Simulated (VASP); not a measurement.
Here is a VASP 6.6.1 calculation.

Contents of INCAR:

```
SYSTEM = SnSe
PREC     = Accurate       ! precision mode
ENCUT    = 520            ! plane-wave cutoff, eV
EDIFF    = 1E-6           ! SCF threshold, eV
ISMEAR   = 0              ! smearing method
SIGMA    = 0.01           ! smearing width, eV
LREAL    = .False.        ! projectors in reciprocal space
LASPH    = .True.         ! aspherical terms in the spheres
NELM     = 80             ! most SCF steps
ALGO     = Normal         ! electronic algorithm
ISIF     = 2              ! what is computed and relaxed
LWAVE    = .False.        ! write WAVECAR
LCHARG   = .True.         ! write CHGCAR
GGA      = PE             ! functional
LVHAR    = .True.       
NBANDS   = 50             ! bands
KPAR     = 4
```

KPOINTS

```
regular mesh
0
Gamma
  4 12 12
  0 0 0
```

The input POSCAR:

```
SnSe
1.0
   11.4200000000      0.0000000000      0.0000000000
    0.0000000000      4.1900000000      0.0000000000
    0.0000000000      0.0000000000      4.4600000000
Sn Se
4 4
Direct
    0.1171593493      0.2500000000      0.1042058118
    0.3828406507      0.7500000000      0.6042058118
    0.6171593493      0.2500000000      0.3957941882
    0.8828406507      0.7500000000      0.8957941882
    0.3574226448      0.2500000000      0.0211343079
    0.1425773552      0.7500000000      0.5211343079
    0.8574226448      0.2500000000      0.4788656921
    0.6425773552      0.7500000000      0.9788656921
```

Potentials or basis: VASP PAW PBE potentials, release 64 (Sn_d, Se).

Launch:

```bash
$ cat potpaw_PBE.64/Sn_d/POTCAR potpaw_PBE.64/Se/POTCAR > POTCAR
$ mpirun -np 4 vasp_std > vasp.out
```

What does it give for the band gap on the k mesh?

0.49 eV (least direct gap 0.70 eV).

What does it give for the pressure?

1.7 GPa.

What does it give for the largest force?

0.017 eV/Å.

Stress tensor (GPa, compression positive):
```
2.26 0.00 0.00
0.00 1.39 0.00
0.00 0.00 1.48
```

Caveat: semilocal functionals underestimate gaps, and a narrow one can read as zero; spin-orbit coupling is left out, which moves the levels of the heavy elements. A k mesh can miss the band edges.

Timing: the PBE single point behind this (8 atoms in its input) took 8 min of wall time on 4 MPI ranks of Intel Xeon Platinum 8259CL (Skylake/Cascade Lake). The host was shared with other jobs.
